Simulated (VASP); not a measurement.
The system is Ni.

```xyz
1
Lattice="0.0000 1.7104 1.7104 1.7104 0.0000 1.7104 1.7104 1.7104 0.0000" Properties=species:S:1:pos:R:3 pbc="T T T"
Ni    0.0000    0.0000    0.0000
```

Base run:

```yaml
Program: VASP 6.6.1
Functional: LDA
Potentials_or_basis: VASP PAW LDA potentials, release 64 (Ni)
Cutoff: 600 eV
k_mesh: 16 × 16 × 16
Occupations: fermi-dirac, width 0.1 eV
Spin: no spin polarisation
```

Its results: band gap on the k mesh zero (band 5 reaches 10.32 eV, above the bottom of band 6 at 9.24 eV); pressure 0.0 GPa.

**Question.** After a change of settings the same cell gave: band gap on the k mesh zero (band 5 reaches 10.25 eV, above the bottom of band 6 at 9.23 eV); pressure -2.7 GPa. Which change was it?
A. k mesh from 16 × 16 × 16 to 4 × 4 × 4
B. k mesh from 16 × 16 × 16 to 13 × 13 × 13
C. k mesh from 16 × 16 × 16 to 3 × 3 × 3
D. cutoff from 600 eV to 520 eV

**Answer.** A.

Caveats: some runs use coarse meshes; the run has no spin polarisation.

Cost: 16 timed runs behind this (LDA single point) took 3.1 to 41 s of wall time each (median 16 s), on one MPI rank of Intel Xeon 6975P-C or Intel Xeon 8259CL. Launch command: `mpirun -np 1 vasp_std > vasp.out`. The hosts were shared with other jobs.
